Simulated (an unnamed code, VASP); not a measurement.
## One calculation of GaSb, two programs

The input INCAR:

```
ALGO     = Normal         # electronic algorithm
EDIFF    = 1E-6           # SCF threshold, eV
ENCUT    = 520            # plane-wave cutoff, eV
GGA      = PE             # functional
ISIF     = 2              # what is computed and relaxed
ISMEAR   = 0              # smearing method
LASPH    = True           # aspherical terms in the spheres
LCHARG   = True           # write CHGCAR
LELF     = True           # ELF
LREAL    = False          # projectors in reciprocal space
LVHAR    = True         
LWAVE    = False          # write WAVECAR
NBANDS   = 16             # bands
NELM     = 60             # most SCF steps
PREC     = Accurate       # precision mode
SIGMA    = 0.15           # smearing width, eV
```

Contents of KPOINTS:

```
k-points
0
Gamma
  18 18 18
```

POSCAR

```
GaSb
1.0
   -1.5767273824      2.5477771584      2.8307382029
    1.5767273824     -2.5477771584      2.8307382029
    1.5767273824      2.5477771584     -2.8307382029
Ga Sb
1 1
Direct
    0.0000000000      0.0000000000      0.0000000000
    0.5000000000      0.5000000000      0.0000000000
```

Input for the unnamed code:

```yaml
crystal:
  lattice:
    - [-1.5767273824, 2.5477771584, 2.8307382029]
    - [1.5767273824, -2.5477771584, 2.8307382029]
    - [1.5767273824, 2.5477771584, -2.8307382029]
  atoms:
    - { symbol: Ga, position: [0.0, 0.0, 0.0] }
    - { symbol: Sb, position: [0.5, 0.5, 0.0] }
basis:
  ecutwfc: 420
kpoints:
  mp_grid: { grid: [18, 18, 18] }
hamiltonian:
  xc: pbe
  pseudopotentials: { kind: paw, paw: { folder: soft_1 } }
scf:
  occupations: { method: gaussian, width: 0.15 }
output:
  forces: true
  stress: true
  eigenvalues: true
```

Change from the starting cell: volume 22.743 Å^3 an atom, stretch along a over the lengths across it, relative to the relaxed cell 1.0000.

Alike in both runs: task single point; functional PBE; k mesh 18 × 18 × 18; occupations gaussian, width 0.15 eV; no spin polarisation.

```csv
,VASP,unnamed code
version,VASP 6.6.1,unnamed code
potentials or method,"VASP PAW PBE potentials, release 64 (Ga_d, Sb)","scalar-relativistic, plane waves, PAW"
plane-wave cutoff (eV),520,420
valence electrons in the cell,18,28
```

VASP gave:

- gap on the k mesh at the Fermi level (eV): none
- pressure (GPa): 3.3
- traceless stress, the component that is largest in VASP (GPa): -0.11

Task: What did the unnamed code give for the same quantities?

Result: gap on the k mesh at the Fermi level (eV): none; pressure (GPa): 3.3; traceless stress, the component that is largest in VASP (GPa): -0.15.

A gap of «none» marks a metal or a gap that the smearing closes. VASP's potentials hold 18 valence electrons a cell and the unnamed code's 28, so a difference there can come from the potentials and not from the codes.

Spin-orbit coupling is off throughout.

Time and hardware:

- unnamed code: 13 s of wall time on 2 threads of an Intel Xeon Platinum 8488C (Sapphire Rapids), started by `dft run input.yaml --threads 2 --pin off --max-ram 4096MiB --backend cpu --events-out ev --progress --plain --runs-dir out`.

Each time is that of a single run on a shared host, so it is rough. A run may also have computed things that aren't shown. The unnamed code was a development build.
